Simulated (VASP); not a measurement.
# HfN (Fm-3m) in VASP: notebook, part 3 of 3

VASP 6.6.1.

**5. Single point, r2SCAN**

This run uses another cell than the first one, of 11.59 Å³/atom.

POSCAR reads:

```
HfN
1.0
    0.0000000000      2.2627350014      2.2627350014
    2.2627350014      0.0000000000      2.2627350014
    2.2627350014      2.2627350014      0.0000000000
Hf N
1 1
Direct
    0.0000000000      0.0000000000      0.0000000000
    0.5000000000      0.5000000000      0.5000000000
```

INCAR.step1 reads:

```
PREC = Accurate
ENCUT = 520
ISMEAR = 0
SIGMA = 0.1
LREAL = F
LASPH = T
NELM = 100
NBANDS = 14
GGA = PE
ALGO = Normal
EDIFF = 1E-4
LWAVE = T
LCHARG = F
```

INCAR.step2 reads:

```
PREC = Accurate
ENCUT = 520
EDIFF = 1E-7
ISMEAR = 0
SIGMA = 0.1
LREAL = F
LASPH = T
NELM = 100
ALGO = Normal
ISIF = 2
LWAVE = F
LCHARG = F
METAGGA = R2SCAN
LMIXTAU = T
NBANDS = 14
ISTART = 1
```

KPOINTS reads:

```
regular mesh
0
Gamma
  16 16 16
```

Potentials or basis: VASP PAW PBE potentials, release 64 (Hf_pv, N).

The run is started by

```console
cat potpaw_PBE.64/Hf_pv/POTCAR potpaw_PBE.64/N/POTCAR > POTCAR
cp INCAR.step1 INCAR
mpirun -np 1 vasp_std > vasp.out
cp INCAR.step2 INCAR
mpirun -np 1 vasp_std > vasp.out
```

OUTCAR:

```text
PREC = Accurate
   ENCUT = 520
   EDIFF = 1E-7
   ISMEAR = 0
   LREAL = F
   LASPH = T
   NELM = 100
   ISIF = 2
   METAGGA = R2SCAN
   ISTART = 1

 ion  position               nearest neighbor table
   1  0.000  0.000  0.000-   2 2.26   2 2.26   2 2.26   2 2.26   2 2.26   2 2.26
   2  0.500  0.500  0.500-   1 2.26   1 2.26   1 2.26   1 2.26   1 2.26   1 2.26

  LATTYP: Found a face centered cubic cell.
 ALAT       =     4.5254700028

  Lattice vectors:

[... 592 lines left out ...]

 [... further k-points ...]

------------------------ aborting loop because EDIFF is reached ----------------------------------------

  FORCE on cell =-STRESS in cart. coord.  units (eV):
  Direction    XX          YY          ZZ          XY          YZ          ZX
  --------------------------------------------------------------------------------------
  -------------------------------------------------------------------------------------
  Total       -0.3888837     -0.3888837     -0.3888837     -0.0000000      0.0000000      0.0000000
  in kB      -26.8905222    -26.8905222    -26.8905222     -0.0000000      0.0000000      0.0000000
  external PRESSURE =     -26.8905222 kB  Pullay stress =       0.0000000 kB

 VOLUME and BASIS-vectors are now :
 -----------------------------------------------------------------------------
  energy-cutoff  :      520.00
  volume of cell :       23.17
      direct lattice vectors                 reciprocal lattice vectors
     0.000000000  2.262735001  2.262735001    -0.220971523  0.220971523  0.220971523
     2.262735001  0.000000000  2.262735001     0.220971523 -0.220971523  0.220971523
     2.262735001  2.262735001  0.000000000     0.220971523  0.220971523 -0.220971523

 POSITION                                       TOTAL-FORCE (eV/Angst)
 -----------------------------------------------------------------------------------
      0.00000      0.00000      0.00000         0.000000      0.000000      0.000000
      2.26274      2.26274      2.26274        -0.000000     -0.000000     -0.000000
 -----------------------------------------------------------------------------------
    total drift:                                0.000000     -0.000000     -0.000000

  FREE ENERGIE OF THE ION-ELECTRON SYSTEM (eV)
  ---------------------------------------------------
  free  energy   TOTEN  =       -58.2371941358 eV

  energy  without entropy=      -58.2343357447  energy(sigma->0) =      -58.23576494
```

Run time: 1.8 min. Hardware: 1 thread of Intel Xeon 8481C, shared host; peak memory 0.18 GiB.

Results:

```
Free energy            : -58.2372 eV
Pressure               : -2.7 GPa
Band gap on the k mesh : zero (an odd number of electrons rules out a gap without spin polarisation)
```

Caveat: the PAW data sets were made with another functional, which shifts forces and pressure a little; spin-orbit coupling is left out, which moves the levels of the heavy elements; an odd number of electrons without spin polarisation forces a metal; a magnetic or distorted state may lie lower.

**6. Single point, r2SCAN (11.93 Å³/atom)**

This run uses another cell than the first one, of 11.93 Å³/atom.

POSCAR reads:

```
HfN
1.0
    0.0000000000      2.2851397753      2.2851397753
    2.2851397753      0.0000000000      2.2851397753
    2.2851397753      2.2851397753      0.0000000000
Hf N
1 1
Direct
    0.0000000000      0.0000000000      0.0000000000
    0.5000000000      0.5000000000      0.5000000000
```

INCAR.step1 reads:

```
ALGO     = Normal         # electronic algorithm
EDIFF    = 1E-4           # SCF threshold, eV
ENCUT    = 520            # plane-wave cutoff, eV
GGA      = PE             # functional
ISMEAR   = 0              # smearing method
LASPH    = T              # aspherical terms in the spheres
LCHARG   = F              # write CHGCAR
LREAL    = F              # projectors in reciprocal space
LWAVE    = T              # write WAVECAR
NBANDS   = 14             # bands
NELM     = 80             # most SCF steps
PREC     = Accurate       # precision mode
SIGMA    = 0.1            # smearing width, eV
```

INCAR.step2 reads:

```
ALGO     = Normal         # electronic algorithm
EDIFF    = 1E-6           # SCF threshold, eV
ENCUT    = 520            # plane-wave cutoff, eV
ISIF     = 2              # what is computed and relaxed
ISMEAR   = 0              # smearing method
ISTART   = 1            
LASPH    = T              # aspherical terms in the spheres
LCHARG   = F              # write CHGCAR
LMIXTAU  = T            
LREAL    = F              # projectors in reciprocal space
LWAVE    = F              # write WAVECAR
METAGGA  = R2SCAN         # meta-GGA
NBANDS   = 14             # bands
NELM     = 80             # most SCF steps
PREC     = Accurate       # precision mode
SIGMA    = 0.1            # smearing width, eV
```

KPOINTS reads:

```
k-points
0
Gamma
  16 16 16
```

Potentials or basis: VASP PAW PBE potentials, release 64 (Hf_pv, N).

The run is started by

```console
cat potpaw_PBE.64/Hf_pv/POTCAR potpaw_PBE.64/N/POTCAR > POTCAR
cp INCAR.step1 INCAR
mpirun -np 1 vasp_std > vasp.out
cp INCAR.step2 INCAR
mpirun -np 1 vasp_std > vasp.out
```

Run time: 87 s. Hardware: 1 thread of Intel Xeon 8481C, shared host; peak memory 0.18 GiB.

Results (log left out):

- Free energy: -58.2092 eV
- Pressure: -10.4 GPa
- Band gap on the k mesh: zero (an odd number of electrons rules out a gap without spin polarisation)

Levels at points of the mesh, in eV from the Fermi level:
```tsv
k point	band 6	band 7	band 8	band 9	band 10	band 11
(0.00, 0.00, 0.00)	-3.38	-3.38	-0.32	-0.32	-0.32	1.73
(0.50, 0.00, 0.00)	-6.47	-6.47	3.23	3.60	3.60	4.42
(0.50, 0.50, 0.00)	-4.11	-4.11	-3.74	3.96	5.29	5.29
```

Caveat: the cell stands under tension; the PAW data sets were made with another functional, which shifts forces and pressure a little; spin-orbit coupling is left out, which moves the levels of the heavy elements; an odd number of electrons without spin polarisation forces a metal; a magnetic or distorted state may lie lower.

**7. Summary**

| cell | gap on the mesh (eV) | pressure (GPa) |
| --- | --- | --- |
| a = 3.135 Å, angles 60.0°, 2 atoms | none | 17.1 |
| a = 3.168 Å, angles 60.0°, 2 atoms | none | 6.4 |
| a = 3.190 Å, angles 60.0°, 2 atoms | none | -0.1 |
| a = 3.200 Å, angles 60.0°, 2 atoms | none | -2.7 |
| a = 3.232 Å, angles 60.0°, 2 atoms | none | -10.4 |

Alike in all rows: task single point; level r2SCAN; potentials or basis VASP PAW PBE potentials, release 64 (Hf_pv, N); no spin polarisation; k mesh 16 × 16 × 16; cutoff (eV) 520; smearing gaussian 0.1 eV.

Caveats: the PAW data sets were made with another functional, which shifts forces and pressure a little; spin-orbit coupling is left out, which moves the levels of the heavy elements; an odd number of electrons without spin polarisation forces a metal; a magnetic or distorted state may lie lower; the cell stands under pressure (at least some runs); the cell stands under tension (at least some runs).

Absolute energies hang on the potentials; compare differences alone.
